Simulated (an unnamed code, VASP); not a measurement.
# V2O3: VASP beside the unnamed code

```
CELL_PARAMETERS angstrom
2.47600 1.42952 4.66733
-2.47600 1.42952 4.66733
0.00000 -2.85904 4.66733
ATOMIC_POSITIONS crystal
V 0.84630 0.84630 0.84630
V 0.65370 0.65370 0.65370
V 0.15370 0.15370 0.15370
V 0.34630 0.34630 0.34630
O 0.06500 0.43500 0.75000
O 0.75000 0.06500 0.43500
O 0.43500 0.75000 0.06500
O 0.93500 0.56500 0.25000
O 0.25000 0.93500 0.56500
O 0.56500 0.25000 0.93500
```

Alike in both runs: task single point; functional PBE; k mesh 4 × 4 × 4; occupations fermi-dirac, width 0.02 eV; collinear spin; Hubbard terms V d U = 6.5 eV.

```csv
,VASP,unnamed code
version,VASP 6.6.1,unnamed code
potentials or method,"VASP PAW PBE potentials, release 64 (V_sv, O)","PAW, plane waves, scalar-relativistic"
plane-wave cutoff (eV),600,420
valence electrons in the cell,88,88
```

|  | VASP | unnamed code | unnamed code less VASP |
| --- | --- | --- | --- |
| rms of the force components (eV/Å) | 0.435 | 0.485 | +0.0499 |
| net moment per atom (μB) | 0.00 | 0.00 | 0.000 |
| size of the moment on the site where the two differ most (μB) | 1.90 | 1.53 | -0.378 |

Site moments also hang on the region over which each program counts them. The programs project onto different local orbitals, so the same U acts differently, and such runs can settle in different states. Atom by atom the forces differ by 0.050 eV/Å (rms over components).

Time and hardware:

|  | VASP | unnamed code |
| --- | --- | --- |
| wall time | not given | 17 s |
| run on | 1 core | 2 threads |
| processor | Intel Xeon 6975P-C (Granite Rapids) | Arm Neoverse V2 |
| launch command | `mpirun -np 1 vasp_std > vasp.out` | `dft run input.yaml --threads 2 --pin off --max-ram 5120MiB --backend cpu --events-out ev --progress --plain --runs-dir out` |

Each run was timed once on a shared host, so it is rough. A run may also have computed things that aren't shown. The unnamed code was a development build. These times show the scale of the cost.
